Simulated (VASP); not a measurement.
Here is a VASP 6.6.1 calculation.

The input INCAR:

```
PREC     = Accurate       # precision mode
ENCUT    = 400            # plane-wave cutoff, eV
EDIFF    = 1E-6           # SCF threshold, eV
ISMEAR   = 0              # smearing method
SIGMA    = 0.05           # smearing width, eV
LREAL    = F              # projectors in reciprocal space
LASPH    = T              # aspherical terms in the spheres
NELM     = 120            # most SCF steps
ALGO     = Normal         # electronic algorithm
ISIF     = 2              # what is computed and relaxed
LWAVE    = F              # write WAVECAR
LCHARG   = F              # write CHGCAR
LDIPOL   = T            
IDIPOL   = 3            
DIPOL    = 0.5 0.5 0.500
GGA      = PE             # functional
NBANDS   = 42             # bands
GGA_COMPAT= F            
NELMDL   = -8
```

KPOINTS

```
Automatic mesh
0
Gamma
  6 6 1
```

POSCAR

```
YSb
1.0
    4.3769909800      0.0000000000      0.0000000000
    0.0000000000      4.3769909800      0.0000000000
    0.0000000000      0.0000000000     26.2849998251
Y Sb
4 4
Direct
    0.0000000000      0.0000000000      0.3233783548
    0.5000000000      0.5000000000      0.4411261217
    0.0000000000      0.0000000000      0.5602377706
    0.5000000000      0.5000000000      0.6722853898
    0.5000000000      0.5000000000      0.3233783548
    0.0000000000      0.0000000000      0.4411261217
    0.5000000000      0.5000000000      0.5579565129
    0.0000000000      0.0000000000      0.6817731164
```

Potentials or basis: VASP PAW PBE potentials, release 64 (Y_sv, Sb).

Run with:

```sh
$ cat potpaw_PBE.64/Y_sv/POTCAR potpaw_PBE.64/Sb/POTCAR > POTCAR
$ mpirun -np 1 vasp_std > vasp.out
```

**Question.** What does it give for the band gap on the k mesh?

**Answer.** Zero (bands 32 and 33 overlap by 0.01 eV).

**Question.** Predict the largest force.

**Answer.** 0.632 eV/Å.

Forces in eV/Å, atoms in the order of the input:
```
Y    0.000  0.000  0.632
Y    0.000  0.000  0.001
Y    0.000  0.000 -0.006
Y    0.000  0.000 -0.008
Sb   0.000  0.000 -0.564
Sb   0.000  0.000 -0.077
Sb   0.000  0.000  0.017
Sb   0.000  0.000  0.005
```

Caveat: spin-orbit coupling is left out, which moves the levels of the heavy elements.

Run time: the PBE single point behind this (8 atoms in its input) needed 11 min of wall time on one MPI rank of Intel Xeon (Emerald Rapids). The host was shared, so the time is rough.
